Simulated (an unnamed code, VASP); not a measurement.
Two plane-wave programs on TaMoW

File INCAR:

```
PREC = Accurate ; ENCUT = 500
EDIFF = 1E-6 ; ISMEAR = 0
SIGMA = 0.05 ; LREAL = False
LASPH = True ; NELM = 120
ALGO = Normal ; ISIF = 2
LWAVE = False ; LCHARG = False
NBANDS = 26 ; GGA_COMPAT = False
```

KPOINTS

```
Automatic mesh
0
Gamma
  14 14 14
```

POSCAR

```
TaMoW
1.0
    1.6019480500      2.2860542900      0.0000000000
    1.6019480500     -2.2860542900      0.0000000000
   -1.6019480500      0.0000000000     -6.7468517900
Ta Mo W
1 1 1
Direct
    0.6663079400      0.6663079400      0.3326158800
    0.9975992700      0.9975992700      0.9951985400
    0.3360937800      0.3360937800      0.6721875600
```

Input for the unnamed code:

```yaml
crystal:
  lattice:
    - [1.60194805, 2.28605429, 0.0]
    - [1.60194805, -2.28605429, 0.0]
    - [-1.60194805, 0.0, -6.74685179]
  atoms:
    - { symbol: Ta, position: [0.66630794, 0.66630794, 0.33261588] }
    - { symbol: Mo, position: [0.99759927, 0.99759927, 0.99519854] }
    - { symbol: W, position: [0.33609378, 0.33609378, 0.67218756] }
basis:
  ecutwfc: 420
  fft_grid_basis: typed
kpoints:
  mp_grid: { grid: [14, 14, 14] }
hamiltonian:
  xc: lda
  pseudopotentials: { kind: paw }
scf:
  occupations: { method: gaussian, width: 0.05 }
output:
  forces: true
  stress: true
  eigenvalues: true
  bader: true
  write_density: true
  volumetric_format: npy
  elf: true
```

Alike in both runs: task single point; functional LDA; k mesh 14 × 14 × 14; occupations gaussian, width 0.05 eV; no spin polarisation.

|  | VASP | unnamed code |
| --- | --- | --- |
| version | VASP 6.6.1 | unnamed code |
| potentials or method | VASP PAW LDA potentials, release 64 (Ta_pv, Mo_sv, W_sv), cutoff 500 eV | scalar-relativistic, plane waves, PAW |
| valence electrons in the cell | 39 | 41 |

The unnamed code gave:

| Quantity | Value |
| --- | --- |
| gap on the k mesh at the Fermi level (eV) | none |
| pressure (GPa) | -10.9 |
| traceless stress, the component that is largest in VASP (GPa) | 0.24 |
| rms of the force components (eV/Å) | 0.014 |

Task: Which values does VASP return?

Result: gap on the k mesh at the Fermi level (eV): none; pressure (GPa): -9.8; traceless stress, the component that is largest in VASP (GPa): 0.28; rms of the force components (eV/Å): 0.006.

LDA's correlation is that of Perdew and Zunger in VASP and of Perdew and Wang (1992) in the unnamed code. Atom by atom the forces differ by 0.008 eV/Å (rms over components). A gap of «none» marks a metal or a gap that the smearing closes. VASP's potentials hold 39 valence electrons a cell and the unnamed code's 41, so a difference there can come from the potentials and not from the codes.

Neither program's run includes spin-orbit coupling.

How long it took:

- unnamed code: 142 s of wall time on 1 thread of an Arm Neoverse N1, started by `dft run input.yaml --threads 1 --pin off --max-ram 2560MiB --backend cpu --events-out ev --progress --plain --runs-dir out`.

Each time is that of a single run on a host shared with other jobs, which can slow it. A run may also have computed things that aren't shown. The unnamed code was a development build.
